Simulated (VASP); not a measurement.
# WS2 (P6_3/mmc) in VASP: a series of runs

Runs on WS2. Level: PBE. Tasks: relaxation of cell and atoms, single point.

All numbers are computed with VASP 6.6.1; they aren't measurements. Logs are shortened: lines on timing, memory, paths and dates and some standing lists are left out, and cuts for length are marked.

## 1. The cell of the first run

The structure is hexagonal, space group P6_3/mmc (No. 194). Conventional cell: a = 3.180 Å, b = 3.180 Å, c = 12.500 Å, α = 90.00°, β = 90.00°, γ = 120.00°. W (site symmetry -6m2) has 6 S at 2.45 Å and 6 W at 3.18 Å within 3.2 Å. S (site symmetry 3m) has 3 W at 2.45 Å and 7 S at 3.18 to 3.25 Å within 3.3 Å.

## 2. Relaxation of cell and atoms, PBE

Input file INCAR:

```
PREC = Accurate
ENCUT = 600
EDIFF = 1E-7
ISMEAR = 0
SIGMA = 0.1
LREAL = F
LASPH = T
NELM = 100
ALGO = Normal
ISIF = 3
LWAVE = F
LCHARG = F
GGA = PE
IBRION = 2
NSW = 90
EDIFFG = -0.04
```

Input file KPOINTS:

```
regular mesh
0
Gamma
  6 6 2
```

Input file POSCAR:

```
WS2
1.0
    3.1799995600      0.0000000000      0.0000000000
   -1.5899997800      2.7539604100      0.0000000000
    0.0000000000      0.0000000000     12.5000000000
W S
2 4
Direct
    0.3333333300      0.6666666700      0.2500000000
    0.6666666700      0.3333333300      0.7500000000
    0.3333333300      0.6666666700      0.6200000000
    0.6666666700      0.3333333300      0.1200000000
    0.3333333300      0.6666666700      0.8800000000
    0.6666666700      0.3333333300      0.3800000000
```

Potentials or basis: VASP PAW PBE potentials, release 64 (W_sv, S).

The run is started by

```bash
cat potpaw_PBE.64/W_sv/POTCAR potpaw_PBE.64/S/POTCAR > POTCAR
mpirun -np 1 vasp_std > vasp.out
```

OUTCAR:

```text
PREC = Accurate
   ENCUT = 600
   EDIFF = 1E-7
   ISMEAR = 0
   LREAL = F
   LASPH = T
   NELM = 100
   ISIF = 3
   GGA = PE
   IBRION = 2
   NSW = 90
   EDIFFG = -0.04

 ion  position               nearest neighbor table
   1  0.333  0.667  0.250-   4 2.45   6 2.45   4 2.45   6 2.45   4 2.45   6 2.45
   2  0.667  0.333  0.750-   3 2.45   5 2.45   3 2.45   5 2.45   3 2.45   5 2.45
   3  0.333  0.667  0.620-   2 2.45   2 2.45   2 2.45
   4  0.667  0.333  0.120-   1 2.45   1 2.45   1 2.45
   5  0.333  0.667  0.880-   2 2.45   2 2.45   2 2.45
   6  0.667  0.333  0.380-   1 2.45   1 2.45   1 2.45

  LATTYP: Found a hexagonal cell.
 ALAT       =     3.1799995600
 C/A-ratio  =     3.9308181539

  Lattice vectors:

 A1 = (   3.1799995600,   0.0000000000,   0.0000000000)
 A2 = (  -1.5899997800,   2.7539604100,   0.0000000000)
 A3 = (   0.0000000000,   0.0000000000,  12.5000000000)

Analysis of symmetry for initial positions (statically):
=====================================================================
 Subroutine PRICEL returns:
 Original cell was already a primitive cell.

 Routine SETGRP: Setting up the symmetry group for a
 hexagonal supercell.

 Subroutine GETGRP returns: Found 24 space group operations
 (whereof 12 operations were pure point group operations)
 out of a pool of 24 trial point group operations.

The static configuration has the point symmetry D_3d.
 The point group associated with its full space group is D_6h.

Analysis of symmetry for dynamics (positions and initial velocities):
=====================================================================
 Subroutine PRICEL returns:
 Original cell was already a primitive cell.

 Routine SETGRP: Setting up the symmetry group for a
 hexagonal supercell.

 Subroutine GETGRP returns: Found 24 space group operations
 (whereof 12 operations were pure point group operations)
 out of a pool of 24 trial point group operations.

The dynamic configuration has the point symmetry D_3d.
 The point group associated with its full space group is D_6h.

 Subroutine INISYM returns: Found 24 space group operations
 (whereof 12 operations are pure point group operations),
 and found     1 'primitive' translations

----------------------------------------------------------------------------------------

                                     Primitive cell

  volume of cell :     109.4699

  direct lattice vectors                    reciprocal lattice vectors
[... 101 lines left out ...]
   IALGO  =     38    algorithm
   IMIX   =      4    mixing-type and parameters
     AMIX     =   0.40;   BMIX     =  1.00
     AMIX_MAG =   1.60;   BMIX_MAG =  1.00
  volume/ion in A,a.u.               =      18.24       123.12
  Fermi-wavevector in a.u.,A,eV,Ry     =   1.277353  2.413848 22.199693  1.631631
  Thomas-Fermi vector in A             =   2.409958
   LORBIT       =      0    0 simple, 1 ext, 2 COOP (PROOUT), +10 PAW based schemes
   GGA     = PE    functional components
   LHFCALC =     F    Hartree Fock is set to
   AEXX    =    0.0000 exact exchange contribution
   IVDW    =     0    specifies the selected vdW correction
   LEPSILON=     F    determine dielectric tensor
   LRPA    =     F    only Hartree local field effects (RPA)
 conjugate gradient relaxation of ions
 non-spin polarized calculation
 Gauss-broadening in eV      SIGMA  =   0.10
  energy-cutoff  :      600.00
  volume of cell :      109.47
 maximum number of plane-waves:      3673
 NGX is ok and might be reduce to    28
   NGX = 13   NGY = 13   NGZ = 49

--------------------------------------- Ionic step        1  -------------------------------------------

 number of electron      51.9999998 magnetization

 Free energy of the ion-electron system (eV)
  ---------------------------------------------------
  ext. energy  EPLUGINS =         0.00000000
  ---------------------------------------------------
  free energy    TOTEN  =       -47.15995158 eV

  energy without entropy =      -47.15995158  energy(sigma->0) =      -47.15995158

------------------------ aborting loop because EDIFF is reached ----------------------------------------

  FORCE on cell =-STRESS in cart. coord.  units (eV):
  Direction    XX          YY          ZZ          XY          YZ          ZX
  --------------------------------------------------------------------------------------
  -------------------------------------------------------------------------------------
  Total       -1.3925670     -1.3925671     -4.7561938     -0.0000000      0.0000000      0.0000000
  in kB      -20.3813023    -20.3813024    -69.6105974     -0.0000000      0.0000000      0.0000000
  external PRESSURE =     -36.7910674 kB  Pullay stress =       0.0000000 kB
[... 101 lines left out ...]
  FREE ENERGIE OF THE ION-ELECTRON SYSTEM (eV)
  ---------------------------------------------------
  free  energy   TOTEN  =       -47.2365363240 eV

  energy  without entropy=      -47.2365363240  energy(sigma->0) =      -47.23653632

[... ionic steps 4 to 11 ...]

--------------------------------------- Ionic step       12  -------------------------------------------

 number of electron      51.9999999 magnetization

------------------------ aborting loop because EDIFF is reached ----------------------------------------
[... 35 lines left out ...]
--------------------------------------- Ionic step       13  -------------------------------------------

 number of electron      52.0000000 magnetization

 E-fermi :   6.0528     XC(G=0): -10.0050

 val. band max:        5.5392545445   @ k =   0.0000   0.0000   0.0000
 cond. band min:       7.0408968225   @ k =   0.1667   0.1667   0.0000
 fundamental gap:      1.5016422779
 Fermi energy:         6.0528288669

 k-point     1 :       0.0000    0.0000    0.0000
  band No.  band energies     occupation
      1     -68.7864      2.00000
      2     -68.7864      2.00000
      3     -33.0181      2.00000
      4     -33.0181      2.00000
      5     -32.8671      2.00000
      6     -32.8671      2.00000
[... 504 lines left out ...]
--------------------------------------- Ionic step       14  -------------------------------------------

 number of electron      51.9999999 magnetization

 Free energy of the ion-electron system (eV)
  ---------------------------------------------------
  ext. energy  EPLUGINS =         0.00000000
  ---------------------------------------------------
  free energy    TOTEN  =       -47.35247985 eV

  energy without entropy =      -47.35247985  energy(sigma->0) =      -47.35247985

 E-fermi :   6.0219     XC(G=0):  -9.9864

 val. band max:        5.5240861086   @ k =   0.0000   0.0000   0.0000
 cond. band min:       7.0221331843   @ k =   0.1667   0.1667   0.0000
 fundamental gap:      1.4980470757
 Fermi energy:         6.0218809368

 k-point     1 :       0.0000    0.0000    0.0000
  band No.  band energies     occupation
      1     -68.8222      2.00000
      2     -68.8222      2.00000
      3     -33.0517      2.00000
      4     -33.0517      2.00000
      5     -32.9054      2.00000
      6     -32.9054      2.00000
[... 498 lines left out ...]
  FREE ENERGIE OF THE ION-ELECTRON SYSTEM (eV)
  ---------------------------------------------------
  free  energy   TOTEN  =       -47.3524798484 eV

  energy  without entropy=      -47.3524798484  energy(sigma->0) =      -47.35247985

 reached required accuracy - stopping structural energy minimisation
```

CONTCAR:

```text
WS2
   1.00000000000000
     3.1894401145807110    0.0000000000000001    0.0000000000000000
    -1.5947200572903555    2.7621361701350899   -0.0000000000000000
     0.0000000000000000    0.0000000000000000   13.8865777977268099
  W               S
     2     4
Direct
     0.3333333300000021    0.6666666699999979    0.2500000000000000
     0.6666666699999979    0.3333333300000021    0.7500000000000000
     0.3333333300000021    0.6666666699999979    0.6368552970506036
     0.6666666699999979    0.3333333300000021    0.1368552970506036
     0.3333333300000021    0.6666666699999979    0.8631447029493964
     0.6666666699999979    0.3333333300000021    0.3631447029493965

  0.00000000E+00  0.00000000E+00  0.00000000E+00
  0.00000000E+00  0.00000000E+00  0.00000000E+00
  0.00000000E+00  0.00000000E+00  0.00000000E+00
  0.00000000E+00  0.00000000E+00  0.00000000E+00
  0.00000000E+00  0.00000000E+00  0.00000000E+00
  0.00000000E+00  0.00000000E+00  0.00000000E+00
```

Wall time 8.2 min (1 thread of AMD EPYC 9R45 (Zen 5), shared host); peak memory 0.27 GiB.

What came out:

```yaml
Free_energy: -47.3525 eV
Relaxed_volume: 20.39 Å³/atom
Relaxed_cell: a = 3.189 Å, b = 3.189 Å, c = 13.887 Å, α = 90.00°, β = 90.00°, γ = 120.00°
Space_group_after_relaxing_to_0.1_Å: P6_3/mmc (No. 194)
Energy_gained_by_relaxing: 32.1 meV/atom
Ionic_steps: 14
Pressure_after_relaxing: -0.1 GPa
Largest_force_after_relaxing: 0.016 eV/Å
Band_gap_on_the_k_mesh: 1.50 eV (least direct gap 1.78 eV)
```

Forces in eV/Å, atoms in the order of the input:
```
W    0.000  0.000  0.000
W    0.000  0.000  0.000
S    0.000  0.000  0.016
S    0.000  0.000  0.016
S    0.000  0.000 -0.016
S    0.000  0.000 -0.016
```

Step by step:
```tsv
step	energy change (eV)	largest force (eV/Å)	pressure (GPa)	volume (Å³)
1	0.0000	1.0540	-3.68	109.47
2	0.1936	1.4178	12.66	102.94
3	-0.0766	0.2852	1.35	107.11
4	-0.0767	0.2588	1.52	107.04
5	-0.0988	0.1659	0.38	108.84
6	-0.1007	0.1292	-0.04	109.54
7	-0.1182	0.1162	-0.07	110.47
8	-0.1554	0.0712	0.01	113.23
9	-0.1860	0.0649	0.82	118.69
10	-0.1881	0.1175	1.19	120.62
11	-0.1631	0.4919	-3.05	125.73
12	-0.1921	0.0505	-0.02	122.00
13	-0.1921	0.0471	0.00	121.97
14	-0.1925	0.0157	-0.08	122.34
```

Final structure:
```xyz
6
Lattice="3.1894 0.0000 0.0000 -1.5947 2.7621 0.0000 0.0000 0.0000 13.8866" Properties=species:S:1:pos:R:3 pbc="T T T"
W     0.0000    1.8414    3.4716
W     1.5947    0.9207   10.4149
S     0.0000    1.8414    8.8437
S     1.5947    0.9207    1.9005
S     0.0000    1.8414   11.9861
S     1.5947    0.9207    5.0428
```

Caveat: spin-orbit coupling is left out, which moves the levels of the heavy elements; this functional lacks dispersion, which binds layers or chains, so the pressure and a relaxed spacing across them are unreliable. A k mesh can miss the band edges.

(Continued in part 2 of 2.)
